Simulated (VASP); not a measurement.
Input of a VASP 6.6.1 run:

File INCAR:

```
PREC = Accurate
ENCUT = 600
EDIFF = 1E-6
ISMEAR = 0
SIGMA = 0.1
LREAL = False
LASPH = True
NELM = 120
ALGO = Normal
ISIF = 2
LWAVE = False
LCHARG = False
GGA = PE
NBANDS = 27
GGA_COMPAT = False
```

KPOINTS

```
Automatic mesh
0
Gamma
  6 4 4
```

Contents of POSCAR:

```
HfB2N4
1.0
    2.9440976567      0.0000000000      0.0000000000
    0.0000000000      4.3560409340      2.2812905404
    0.0000000000     -4.3560409340      2.2812905404
Hf B N
1 2 4
Direct
    0.0000000000      0.3304859045      0.3304859045
    0.5000000000      0.6959236025      0.0517099110
    0.5000000000      0.0517099110      0.6959236025
    0.0000000000      0.6780689024      0.8560826280
    0.0000000000      0.8560826280      0.6780689024
    0.5000000000      0.0378358233      0.3821570716
    0.5000000000      0.3821570716      0.0378358233
```

Potentials or basis: VASP PAW PBE potentials, release 64 (Hf_pv, B, N).

Run with:

```sh
$ cat potpaw_PBE.64/Hf_pv/POTCAR potpaw_PBE.64/B/POTCAR potpaw_PBE.64/N/POTCAR > POTCAR
$ mpirun -np 1 vasp_std > vasp.out
```

(1) Estimate the band gap on the k mesh.

(2) Estimate the pressure.

(3) Predict the largest force.

## Answers

(1) 1.13 eV (least direct gap 1.41 eV).

(2) -1.4 GPa.

(3) 0.266 eV/Å.

Caveat: spin-orbit coupling is left out, which moves the levels of the heavy elements.

Timing: the PBE single point behind this (7 atoms in its input) needed 66 s of wall time on one MPI rank of Intel Xeon (Emerald Rapids). The host was shared, so the time is rough.
